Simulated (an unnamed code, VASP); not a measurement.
Two plane-wave programs on Li2S

POSCAR

```
Li2S
1.0
    0.0000000000      2.8540000000      2.8540000000
    2.8540000000      0.0000000000      2.8540000000
    2.8540000000      2.8540000000      0.0000000000
Li S
2 1
Direct
    0.2411495886      0.2411495886      0.2411495886
    0.7411495886      0.7411495886      0.7411495886
    0.0000000000      0.0000000000      0.0000000000
```

INCAR.step1

```
PREC = Accurate
ENCUT = 830
ISMEAR = 0
SIGMA = 0.05
LREAL = False
LASPH = True
NELM = 120
NBANDS = 13
GGA = PE
ALGO = Normal
EDIFF = 1E-5
LWAVE = True
LCHARG = False
GGA_COMPAT = False
```

The input INCAR.step2:

```
PREC = Accurate
ENCUT = 830
EDIFF = 1E-6
ISMEAR = 0
SIGMA = 0.05
LREAL = False
LASPH = True
NELM = 120
ALGO = Normal
ISIF = 2
LWAVE = False
LCHARG = True
METAGGA = R2SCAN
LMIXTAU = True
LELF = True
LVHAR = True
NBANDS = 13
ISTART = 1
GGA_COMPAT = False
```

Contents of KPOINTS:

```
regular mesh
0
Gamma
  8 8 8
```

Input for the unnamed code:

```yaml
crystal:
  lattice:
    - [0.0, 2.854, 2.854]
    - [2.854, 0.0, 2.854]
    - [2.854, 2.854, 0.0]
  atoms:
    - { symbol: Li, position: [0.2411495886, 0.2411495886, 0.2411495886] }
    - { symbol: Li, position: [0.7411495886, 0.7411495886, 0.7411495886] }
    - { symbol: S, position: [0.0, 0.0, 0.0] }
basis:
  ecutwfc: 500
kpoints:
  mp_grid: { grid: [8, 8, 8] }
hamiltonian:
  xc: r2scan
scf:
  occupations: { method: gaussian, width: 0.05 }
output:
  forces: true
  stress: true
  eigenvalues: true
```

Change from the starting cell: all Li atoms moved +0.087 Å, as atom 1 towards its neighbour atom 3 (S) at 2.472 Å.

Alike in both runs: task single point; functional r2SCAN; k mesh 8 × 8 × 8; occupations gaussian, width 0.05 eV; no spin polarisation.

```csv
,VASP,unnamed code
version,VASP 6.6.1,unnamed code
potentials or method,"VASP PAW PBE potentials, release 64 (Li_sv, S), cutoff 830 eV","scalar-relativistic, plane waves, PAW"
valence electrons in the cell,12,12
```

|  | VASP | unnamed code | unnamed code less VASP |
| --- | --- | --- | --- |
| gap on the k mesh at the Fermi level (eV) | 3.86 | 3.88 | +0.018 |
| least direct gap on the mesh (eV) | 5.00 | 4.91 | -0.090 |
| pressure (GPa) | -0.4 | -0.2 | +0.16 |
| traceless stress, the component that is largest in VASP (GPa) | 0.11 | 0.12 | +0.011 |
| rms of the force components (eV/Å) | 0.142 | 0.139 | -0.0030 |

VASP's potentials were made for PBE, not for r2SCAN. Atom by atom the forces differ by 0.005 eV/Å (rms over components). The functional is the same, so the differences come from potentials, cutoffs and numerics.

Run times:

- unnamed code: 8.6 s of wall time on 1 thread of an Arm Neoverse V1, started by `dft run input.yaml --threads 1 --pin off --max-ram 2560MiB --backend cpu --events-out ev --progress --plain --runs-dir out`.

Each run was timed once on a host shared with other jobs, which can slow it. A run may also have computed things that aren't shown. The unnamed code was a development build. These times show the scale of the cost.
